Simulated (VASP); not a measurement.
# FeCo3 (P1) in VASP: single point with PBEsol

Aim: the single point of FeCo3 with PBEsol.

Program: VASP 6.6.1. These are calculated values, not measurements. Logs are shortened: lines on timing, memory, paths and dates and some standing lists are left out, and cuts for length are marked.

**1. The cell of the first run**

The typed cell holds 4 atoms: a = 3.572 Å, b = 3.569 Å, c = 3.508 Å, α = 90.75°, β = 90.58°, γ = 90.88°.

**2. Single point, PBEsol, collinear spin, ferromagnetic start**

The input, INCAR:

```
PREC     = Accurate       # precision mode
ENCUT    = 690            # plane-wave cutoff, eV
EDIFF    = 1E-6           # SCF threshold, eV
ISMEAR   = 0              # smearing method
SIGMA    = 0.1            # smearing width, eV
LREAL    = False          # projectors in reciprocal space
LASPH    = True           # aspherical terms in the spheres
NELM     = 200            # most SCF steps
ALGO     = Normal         # electronic algorithm
ISIF     = 2              # what is computed and relaxed
LWAVE    = False          # write WAVECAR
LCHARG   = False          # write CHGCAR
ISPIN    = 2              # spin polarisation
MAGMOM   = 2.62 1.76 1.76 1.72 # initial moments
LORBIT   = 11             # projections on sites
LMAXMIX  = 4              # l up to which the mixer works
GGA      = PS             # functional
NBANDS   = 46             # bands
GGA_COMPAT= False
```

The input, KPOINTS:

```
regular mesh
0
Gamma
  2 2 2
```

The input, POSCAR:

```
FeCo3
1.0
    3.5721540735     -0.0275255438     -0.0181245131
   -0.0275255438      3.5689489459     -0.0232513138
   -0.0181245131     -0.0232513138      3.5075469810
Fe Co
1 3
Direct
    0.0260725471      0.0326027914     -0.0477834004
    0.4579454134      0.4883795985     -0.0513251958
    0.5097400828     -0.0474838799      0.5185504739
    0.0107045508      0.4478103975      0.4990532067
```

Potentials or basis: VASP PAW PBE potentials, release 64 (Fe_sv, Co_sv).

Run with:

```console
$ cat potpaw_PBE.64/Fe_sv/POTCAR potpaw_PBE.64/Co_sv/POTCAR > POTCAR
$ mpirun -np 1 vasp_std > vasp.out
```

OUTCAR:

```text
PREC = Accurate
   ENCUT = 690
   EDIFF = 1E-6
   ISMEAR = 0
   LREAL = False
   LASPH = True
   NELM = 200
   ISIF = 2
   ISPIN = 2
   LORBIT = 11
   GGA = PS

 ion  position               nearest neighbor table
   1  0.026  0.033  0.952-   4 2.19   2 2.22   3 2.33   3 2.39   4 2.41   2 2.50
   2  0.458  0.488  0.949-   1 2.22   4 2.24   3 2.26   3 2.43   1 2.50   4 2.52
   3  0.510  0.953  0.519-   2 2.26   1 2.33   1 2.39   2 2.43   4 2.50   4 2.51   4 2.53
   4  0.011  0.448  0.499-   1 2.19   2 2.24   1 2.41   3 2.50   3 2.51   2 2.52   3 2.53

  LATTYP: Found a triclinic cell.
 ALAT       =     3.5691308266
 B/A-ratio  =     1.4256839276
 C/A-ratio  =     1.7270327577
 COS(alpha) =     0.0004363679
 COS(beta)  =     0.5775686228
 COS(gamma) =     0.7122176705

  Lattice vectors:

 A1 = (   0.0275255438,  -3.5689489459,   0.0232513138)
 A2 = (   3.5996796173,  -3.5964744897,   0.0051268007)
 A3 = (  -3.5627530428,  -3.5646747159,   3.5489228079)

Analysis of symmetry for initial positions (statically):
=====================================================================
 Subroutine PRICEL returns:
 Original cell was already a primitive cell.

 Routine SETGRP: Setting up the symmetry group for a
 triclinic supercell.

 Subroutine GETGRP returns: Found  1 space group operations
 (whereof  1 operations were pure point group operations)
 out of a pool of  2 trial point group operations.

The static configuration has the point symmetry C_1 .

Analysis of symmetry for dynamics (positions and initial velocities):
=====================================================================
 Subroutine PRICEL returns:
 Original cell was already a primitive cell.

 Routine SETGRP: Setting up the symmetry group for a
 triclinic supercell.

 Subroutine GETGRP returns: Found  1 space group operations
 (whereof  1 operations were pure point group operations)
 out of a pool of  2 trial point group operations.

The dynamic configuration has the point symmetry C_1 .

Analysis of structural, dynamic, and magnetic symmetry:
=====================================================================
 Subroutine PRICEL returns:
 Original cell was already a primitive cell.

 Routine SETGRP: Setting up the symmetry group for a
[... 116 lines left out ...]
  Thomas-Fermi vector in A             =   2.918552
   LORBIT       =     11    0 simple, 1 ext, 2 COOP (PROOUT), +10 PAW based schemes
   GGA     = PS    functional components
   LHFCALC =     F    Hartree Fock is set to
   AEXX    =    0.0000 exact exchange contribution
   IVDW    =     0    specifies the selected vdW correction
   LEPSILON=     F    determine dielectric tensor
   LRPA    =     F    only Hartree local field effects (RPA)
 spin polarized calculation
 Gauss-broadening in eV      SIGMA  =   0.10
  energy-cutoff  :      690.00
  volume of cell :       44.71
 maximum number of plane-waves:      1850
 NGX is ok and might be reduce to    32
   NGX = 15   NGY = 15   NGZ = 15

 number of electron      66.9999983 magnetization       6.8490618

 Free energy of the ion-electron system (eV)
  ---------------------------------------------------
  ext. energy  EPLUGINS =         0.00000000
  ---------------------------------------------------
  free energy    TOTEN  =       -31.17412704 eV

  energy without entropy =      -31.14780965  energy(sigma->0) =      -31.16096835

 E-fermi :  11.6031     XC(G=0): -13.8802

 val. band max:       11.5884175369   @ k =   0.5000   0.5000   0.5000
 cond. band min:      11.6135616535   @ k =   0.5000  -0.0000   0.5000
 fundamental gap:      0.0251441165
 Fermi energy:        11.6030740743

 spin component 1

 k-point     1 :       0.0000    0.0000    0.0000
  band No.  band energies     occupation
      1     -84.0941      1.00000
      2     -83.8984      1.00000
      3     -83.8459      1.00000
      4     -76.4778      1.00000
      5     -47.6223      1.00000
      6     -47.5220      1.00000
[... 373 lines left out ...]
     44      17.9206      0.00000
     45      32.9478      0.00000
 Fermi energy:        11.6030740743

 spin component 2

 k-point     1 :       0.0000    0.0000    0.0000
  band No.  band energies     occupation
      1     -82.1837      1.00000
      2     -82.0832      1.00000
      3     -82.0019      1.00000
      4     -73.5993      1.00000
      5     -45.7866      1.00000
      6     -45.7166      1.00000
[... 373 lines left out ...]
     44      19.0455      0.00000
     45      32.8508      0.00000
 [bands above 45 left out]

------------------------ aborting loop because EDIFF is reached ----------------------------------------

  FORCE on cell =-STRESS in cart. coord.  units (eV):
  Direction    XX          YY          ZZ          XY          YZ          ZX
  --------------------------------------------------------------------------------------
  -------------------------------------------------------------------------------------
  Total       -1.0721739     -0.4719546      0.5074299      0.9203482     -1.0336522     -0.2163518
  in kB      -38.4200553    -16.9119231     18.1831377     32.9795636    -37.0396766     -7.7527060
  external PRESSURE =     -12.3829469 kB  Pullay stress =       0.0000000 kB

 VOLUME and BASIS-vectors are now :
 -----------------------------------------------------------------------------
  energy-cutoff  :      690.00
  volume of cell :       44.71
      direct lattice vectors                 reciprocal lattice vectors
     3.572154074 -0.027525544 -0.018124513     0.279967257  0.002168768  0.001461049
    -0.027525544  3.568948946 -0.023251314     0.002168768  0.280223439  0.001868791
    -0.018124513 -0.023251314  3.507546981     0.001461049  0.001868791  0.285119469

 POSITION                                       TOTAL-FORCE (eV/Angst)
 -----------------------------------------------------------------------------------
      0.07498      0.09350      3.33871        -0.904208     -1.792727      1.293086
      1.60521      1.70834      3.30787         1.588052      0.033898      1.475788
      1.78525      3.37339      1.78745         0.141655      0.483557     -1.292228
      0.01687      1.58631      1.73985        -0.825498      1.275272     -1.476647
 -----------------------------------------------------------------------------------
    total drift:                                0.000640     -0.000904      0.000068

  FREE ENERGIE OF THE ION-ELECTRON SYSTEM (eV)
  ---------------------------------------------------
  free  energy   TOTEN  =       -31.1741270433 eV

  energy  without entropy=      -31.1478096505  energy(sigma->0) =      -31.16096835

 total charge

# of ion       s       p       d       tot
------------------------------------------
    1        2.198   6.039   5.529  13.765
    2        2.261   6.125   6.713  15.099
    3        2.251   6.117   6.714  15.082
    4        2.258   6.121   6.724  15.103
--------------------------------------------------
tot          8.968  24.403  25.680  59.050

 magnetization (x)

# of ion       s       p       d       tot
------------------------------------------
    1        0.001  -0.002   2.419   2.419
    2       -0.009  -0.012   1.585   1.564
    3       -0.010  -0.015   1.531   1.506
    4       -0.010  -0.012   1.496   1.473
--------------------------------------------------
tot         -0.028  -0.041   7.031   6.962
```

OSZICAR:

```text
N       E                     dE             d eps       ncg     rms          rms(c)
DAV:   1     0.175833521638E+04    0.17583E+04   -0.39778E+04  1766   0.481E+03
DAV:   2     0.259683231109E+03   -0.14987E+04   -0.14432E+04  1956   0.128E+03
DAV:   3    -0.182765593830E+02   -0.27796E+03   -0.26753E+03  2202   0.587E+02
[... 10 lines left out ...]
DAV:  14    -0.311740873284E+02    0.17816E-02   -0.76693E-03  2472   0.245E+00    0.649E-01
DAV:  15    -0.311741818556E+02   -0.94527E-04   -0.29648E-03  2656   0.104E+00    0.274E-01
DAV:  16    -0.311741389875E+02    0.42868E-04   -0.74819E-04  2088   0.610E-01    0.147E-01
DAV:  17    -0.311741250682E+02    0.13919E-04   -0.18992E-04  2264   0.348E-01    0.493E-02
DAV:  18    -0.311741276731E+02   -0.26048E-05   -0.40275E-05  2378   0.126E-01    0.305E-02
DAV:  19    -0.311741270433E+02    0.62979E-06   -0.75115E-06  1538   0.539E-02
   1 F= -.31174127E+02 E0= -.31160968E+02  d E =-.263174E-01  mag=     6.8511
```

It took 73 s on 1 thread of Intel Xeon Platinum 8488C (Sapphire Rapids), shared host; peak memory 0.21 GiB.

What came out:

* Free energy: -31.1741 eV
* Pressure: -1.2 GPa
* Largest force: 2.388 eV/Å
* Net moment: 6.85 μB per cell
* Site moments: Fe +2.42; Co +1.56, +1.51, +1.47 μB
* Valence electrons inside the program's atomic spheres: Fe 13.77; Co 15.10, 15.08 (each value once)

Forces on the atoms (eV/Å):
```
Fe  -0.904 -1.793  1.293
Co   1.588  0.034  1.476
Co   0.142  0.484 -1.292
Co  -0.825  1.275 -1.477
```

Levels at points of the mesh, in eV from the Fermi level:
Spin up:
| k point | band 33 | band 34 | band 35 | band 36 | band 37 | band 38 | band 39 | band 40 | band 41 | band 42 |
| --- | --- | --- | --- | --- | --- | --- | --- | --- | --- | --- |
| (0.00, 0.00, 0.00) | -0.49 | -0.40 | -0.34 | -0.21 | -0.05 | 2.59 | 2.84 | 3.11 | 8.97 | 9.16 |
| (0.50, 0.00, 0.00) | -1.20 | -1.00 | -0.93 | -0.72 | -0.34 | -0.03 | 7.43 | 7.73 | 8.18 | 8.60 |
| (0.00, 0.50, 0.00) | -1.21 | -1.05 | -0.82 | -0.69 | -0.30 | -0.17 | 7.43 | 7.85 | 7.90 | 8.49 |
| (0.50, 0.50, 0.00) | -1.30 | -1.17 | -0.83 | -0.52 | 0.53 | 1.04 | 1.43 | 1.53 | 10.30 | 10.63 |
| (0.00, 0.00, 0.50) | -1.19 | -1.01 | -0.98 | -0.59 | -0.35 | -0.15 | 6.72 | 7.26 | 8.23 | 8.58 |
| (0.50, 0.00, 0.50) | -1.55 | -1.22 | -1.09 | -0.66 | 0.89 | 1.09 | 1.33 | 1.59 | 10.66 | 11.11 |
| (0.00, 0.50, 0.50) | -1.42 | -1.39 | -1.00 | -0.65 | 0.98 | 1.10 | 1.38 | 1.47 | 10.78 | 11.01 |
| (0.50, 0.50, 0.50) | -0.66 | -0.54 | -0.49 | -0.29 | -0.22 | 0.21 | 0.36 | 0.47 | 5.61 | 5.78 |
Spin down:
```csv
k point,band 28,band 29,band 30,band 31,band 32,band 33
"(0.00, 0.00, 0.00)",0.34,0.93,1.04,1.18,1.31,1.38
"(0.50, 0.00, 0.00)",-0.51,-0.41,-0.14,0.16,0.47,0.78
"(0.00, 0.50, 0.00)",-0.62,-0.38,-0.13,0.20,0.46,0.65
"(0.50, 0.50, 0.00)",-0.90,-0.47,-0.36,-0.19,-0.06,0.56
"(0.00, 0.00, 0.50)",-0.56,-0.21,0.19,0.39,0.50,0.85
"(0.50, 0.00, 0.50)",-1.07,-0.60,-0.35,-0.14,0.01,0.29
"(0.00, 0.50, 0.50)",-1.17,-0.61,-0.35,-0.16,0.02,0.33
"(0.50, 0.50, 0.50)",-0.68,-0.32,-0.16,-0.01,0.01,1.06
```

Caveat: the k points lie up to 0.90 Å⁻¹ apart, too coarse for converged energies, forces and pressures; the PAW data sets were made with another functional, which shifts forces and pressure a little.
